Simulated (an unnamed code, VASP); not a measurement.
# One calculation of TiSi2, two programs

```xyz
6
Lattice="1.7586 -6.6736 0.0000 1.7586 6.6736 0.0000 0.0000 0.0000 3.5556" Properties=species:S:1:pos:R:3 pbc="T T T"
Ti    1.7586   -5.3059    2.6667
Ti    1.7586    5.3059    0.8889
Si    1.7586   -0.8010    2.6667
Si    1.7586    0.8010    0.8889
Si    1.7586    3.3404    2.6667
Si    1.7586   -3.3404    0.8889
```

Alike in both runs: functional PBEsol; k mesh 10 × 10 × 10; occupations gaussian, width 0.1 eV; no spin polarisation.

The unnamed code relaxed the structure, and its values are those at the end. VASP's run is a single point on that final structure, the one shown.

|  | VASP | unnamed code |
| --- | --- | --- |
| version | VASP 6.6.1 | unnamed code |
| potentials or method | VASP PAW PBE potentials, release 64 (Ti_sv, Si) | scalar-relativistic, plane waves, PAW |
| plane-wave cutoff (eV) | 520 | 420 |
| valence electrons in the cell | 40 | 40 |

```csv
,VASP,unnamed code,unnamed code less VASP
gap on the k mesh at the Fermi level (eV),none,none,-
pressure (GPa),0.1,0.0,-0.09
```

VASP's potentials were made for PBE, not for PBEsol. A gap of «none» marks a metal or a gap that the smearing closes. With one functional, cell and mesh, what is left measures potentials, basis and numerics.

Run times:

|  | unnamed code | VASP |
| --- | --- | --- |
| wall time | 132 s | not given |
| run on | 2 threads | 1 core |
| processor | Intel Xeon Platinum 8259CL (Skylake/Cascade Lake) | AMD EPYC 7R13 (Zen 3) |
| launch command | `dft run input.yaml --threads 2 --pin off --max-ram 5120MiB --backend cpu --events-out ev --progress --plain --runs-dir out` | `mpirun -np 1 vasp_std > vasp.out` |

Each run was timed once on a shared host, so it is rough. The unnamed code's time covers its whole relaxation, of 7 steps. The unnamed code was a development build. These times show the scale of the cost.
